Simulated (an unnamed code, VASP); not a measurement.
## Two plane-wave programs on SiO2

INCAR

```
PREC = Accurate
ENCUT = 1340
EDIFF = 1E-6
ISMEAR = 0
SIGMA = 0.05
LREAL = F
LASPH = T
NELM = 120
ALGO = Normal
ISIF = 2
LWAVE = F
LCHARG = F
GGA = CA
NBANDS = 25
GGA_COMPAT = F
```

The input KPOINTS:

```
Automatic mesh
0
Gamma
  6 6 8
```

Contents of POSCAR:

```
SiO2
1.0
    4.0305000000      0.0000000000      0.0000000000
    0.0000000000      4.0305000000      0.0000000000
    0.0000000000      0.0000000000      2.7891000000
Si O
2 4
Direct
    0.5000000000      0.5000000000      0.5000000000
    0.0000000000      0.0000000000      0.0000000000
    0.6944252994      0.6944252994      0.0000000000
    0.1944252994      0.8055747006      0.5000000000
    0.3055747006      0.3055747006      0.0000000000
    0.8055747006      0.1944252994      0.5000000000
```

Input for the unnamed code:

```yaml
crystal:
  lattice:
    - [4.0305, 0.0, 0.0]
    - [0.0, 4.0305, 0.0]
    - [0.0, 0.0, 2.7891]
  atoms:
    - { symbol: Si, position: [0.5, 0.5, 0.5] }
    - { symbol: Si, position: [0.0, 0.0, 0.0] }
    - { symbol: O, position: [0.6944252994, 0.6944252994, 0.0] }
    - { symbol: O, position: [0.1944252994, 0.8055747006, 0.5] }
    - { symbol: O, position: [0.3055747006, 0.3055747006, 0.0] }
    - { symbol: O, position: [0.8055747006, 0.1944252994, 0.5] }
basis:
  ecutwfc: 520.0
kpoints:
  mp_grid: { grid: [6, 6, 8] }
hamiltonian:
  xc: lda
  pseudopotentials: { kind: paw, paw: { folder: soft_1 } }
scf:
  occupations: { method: gaussian, width: 0.05 }
output:
  forces: true
  stress: true
  eigenvalues: true
  write_density: true
  write_potential: true
  elf: true
  volumetric_format: npy
```

Alike in both runs: task single point; functional LDA; k mesh 6 × 6 × 8; occupations gaussian, width 0.05 eV; no spin polarisation.

|  | VASP | unnamed code |
| --- | --- | --- |
| version | VASP 6.6.1 | unnamed code |
| potentials or method | VASP PAW LDA potentials, release 64 (Si, O_h) | scalar-relativistic, plane waves, PAW |
| plane-wave cutoff (eV) | 1340 | 520 |
| valence electrons in the cell | 32 | 32 |

The unnamed code gave:

```
gap on the k mesh at the Fermi level (eV)                     : 5.51
least direct gap on the mesh (eV)                             : 5.51
pressure (GPa)                                                : 2.7
traceless stress, the component that is largest in VASP (GPa) : -22.79
rms of the force components (eV/Å)                            : 0.205
```

Question: Which values does VASP return?

Answer: gap on the k mesh at the Fermi level (eV): 5.48; least direct gap on the mesh (eV): 5.48; pressure (GPa): 3.3; traceless stress, the component that is largest in VASP (GPa): -22.62; rms of the force components (eV/Å): 0.205.

The unnamed code warns that its potentials were made for another functional, while VASP's fit it. LDA's correlation is that of Perdew and Zunger in VASP and of Perdew and Wang (1992) in the unnamed code. Atom by atom the forces differ by 0.000 eV/Å (rms over components).

How long it took:

- unnamed code: 6 s of wall time on 2 threads of an Arm Neoverse N1, started by `dft run input.yaml --threads 2 --pin off --max-ram 4096MiB --backend cpu --events-out ev --progress --plain --runs-dir out`.

Each run was timed once on a shared host, so it is rough. A time includes anything else that the run computed. The unnamed code was a development build.
